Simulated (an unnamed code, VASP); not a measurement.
Te2Mo in VASP and in the unnamed code

POSCAR

```
Te2Mo
1.0
    3.5969747710      0.0000000000      0.0000000000
   -1.7984873855      3.1150715285      0.0000000000
    0.0000000000      0.0000000000     31.5341825584
Mo Te
1 2
Direct
    0.3333333333      0.6666666667      0.2854045759
    0.6666666667      0.3333333333      0.3417414116
    0.6666666667      0.3333333333      0.2290677403
```

INCAR.step1

```
ALGO = Normal
DIPOL = 0.5 0.5 0.285
EDIFF = 1E-4
ENCUT = 520
GGA = PE
IDIPOL = 3
ISMEAR = 0
LASPH = T
LCHARG = F
LDIPOL = T
LREAL = F
LWAVE = T
NBANDS = 20
NELM = 60
PREC = Accurate
SIGMA = 0.01
```

INCAR.step2

```
ALGO = Normal
DIPOL = 0.5 0.5 0.285
EDIFF = 1E-6
ENCUT = 520
IDIPOL = 3
ISIF = 2
ISMEAR = 0
ISTART = 1
LASPH = T
LCHARG = T
LDIPOL = T
LELF = T
LMIXTAU = T
LREAL = F
LVACPOTAV = T
LVHAR = T
LWAVE = F
METAGGA = R2SCAN
NBANDS = 20
NELM = 60
PREC = Accurate
SIGMA = 0.01
```

KPOINTS

```
k-points
0
Gamma
  12 12 1
```

Input for the unnamed code:

```yaml
crystal:
  lattice:
    - [3.596974771, 0.0, 0.0]
    - [-1.7984873855, 3.1150715285, 0.0]
    - [0.0, 0.0, 31.5341825584]
  atoms:
    - { symbol: Mo, position: [0.3333333333, 0.6666666667, 0.2854045759] }
    - { symbol: Te, position: [0.6666666667, 0.3333333333, 0.3417414116] }
    - { symbol: Te, position: [0.6666666667, 0.3333333333, 0.2290677403] }
  periodic: [true, true, false]
kpoints:
  mp_grid: { grid: [12, 12, 1] }
  band_path:
    path: [[0.0, 0.0, 0.0], [0.5, 0.0, 0.0], [0.3333333333, 0.3333333333, 0.0]]
    npoints: 1
hamiltonian:
  xc: r2scan
scf:
  occupations: { method: fixed }
  n_extra_bands: 4
output:
  forces: true
  stress: true
  eigenvalues: true
```

Change from the starting cell: hydrostatic strain +1.0%.

Alike in both runs: task single point; functional r2SCAN; k mesh 12 × 12 × 1; no spin polarisation.

|  | VASP | unnamed code |
| --- | --- | --- |
| version | VASP 6.6.1 | unnamed code |
| potentials or method | VASP PAW PBE potentials, release 64 (Mo_sv, Te) | plane waves, PAW |
| plane-wave cutoff (eV) | 520 | 500 |
| occupations | gaussian, width 0.01 eV | fixed |
| valence electrons in the cell | 26 | 46 |

|  | VASP | unnamed code | unnamed code less VASP |
| --- | --- | --- | --- |
| gap on the k mesh at the Fermi level (eV) | 1.04 | 1.04 | -0.001 |
| rms of the force components (eV/Å) | 0.013 | 0.000 | -0.0125 |

VASP's potentials were made for PBE, not for r2SCAN. Atom by atom the forces differ by 0.013 eV/Å (rms over components). VASP's potentials hold 26 valence electrons a cell and the unnamed code's 46, so a difference there can come from the potentials and not from the codes.

Neither program's run includes spin-orbit coupling.

Run times:

- unnamed code: 19 s of wall time on 2 threads of an AMD EPYC 7R13 (Zen 3), started by `dft run input.yaml --threads 2 --pin off --max-ram 29491MiB --backend cpu --events-out ev --progress --plain --runs-dir out`.

Each run was timed once on a host shared with other jobs, which can slow it. A run may also have computed things that aren't shown. The unnamed code was a development build. These times show the scale of the cost.
